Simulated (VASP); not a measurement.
Si3C: single point with PBE

Crystal: Si3C.

```xyz
8
Lattice="3.4284 0.0000 0.0000 0.0000 7.0399 0.0000 0.0000 0.0000 4.9709" Properties=species:S:1:pos:R:3 pbc="T T T"
Si    1.7142    5.1625    0.7568
Si    1.7142    1.8775    0.7568
Si    0.0000    5.3974    4.2141
Si    0.0000    1.6425    4.2141
Si    0.0000    3.5200    2.7756
Si    1.7142    0.0000    2.1953
C     1.7142    3.5200    1.7367
C     0.0000    0.0000    3.2342
```

The cell was generated, and may not be a known phase.

| Quantity | Value |
| --- | --- |
| Program | VASP 6.6.1 |
| Task | single point |
| Functional | PBE |
| Potentials or basis | VASP PAW PBE potentials, release 64 (Si, C) |
| Cutoff | 520 eV |
| k mesh | 12 × 6 × 8 |
| Occupations | gaussian, width 0.1 eV |
| Spin | no spin polarisation |

- Pressure: -0.1 GPa
- Largest force: 0.010 eV/Å
- Band gap on the k mesh: zero (bands 16 and 17 overlap by 0.33 eV)

Forces on the atoms (eV/Å):
```
Si   0.000  0.008 -0.006
Si   0.000 -0.008 -0.006
Si   0.000 -0.008  0.006
Si   0.000  0.008  0.006
Si   0.000  0.000  0.010
Si   0.000  0.000 -0.010
C    0.000  0.000 -0.006
C    0.000  0.000  0.006
```

Levels at points of the mesh, in eV from the Fermi level:
```tsv
k point	band 14	band 15	band 16	band 17	band 18	band 19
(0.00, 0.00, 0.00)	-0.78	-0.38	-0.05	0.06	0.29	2.14
(0.50, 0.00, 0.00)	-4.16	-1.99	-1.99	0.15	0.15	0.26
(0.00, 0.50, 0.00)	-2.28	0.02	0.02	0.67	0.67	2.86
(0.50, 0.50, 0.00)	-4.16	-3.11	-3.11	0.99	0.99	1.92
(0.00, 0.00, 0.50)	-1.17	-0.68	-0.60	-0.09	1.37	1.68
(0.50, 0.00, 0.50)	-2.37	-2.01	-2.01	1.53	1.53	2.87
(0.00, 0.50, 0.50)	-2.37	-0.49	-0.49	0.83	0.83	3.04
(0.50, 0.50, 0.50)	-3.25	-2.96	-2.96	2.65	2.65	2.86
```

Wall time 5.8 min on 1 thread of Intel(R) Xeon(R) Platinum 8488C (Sapphire Rapids) (shared host), peak memory 0.45 GiB.

Caveat: semilocal functionals underestimate gaps, and a narrow one can read as zero.
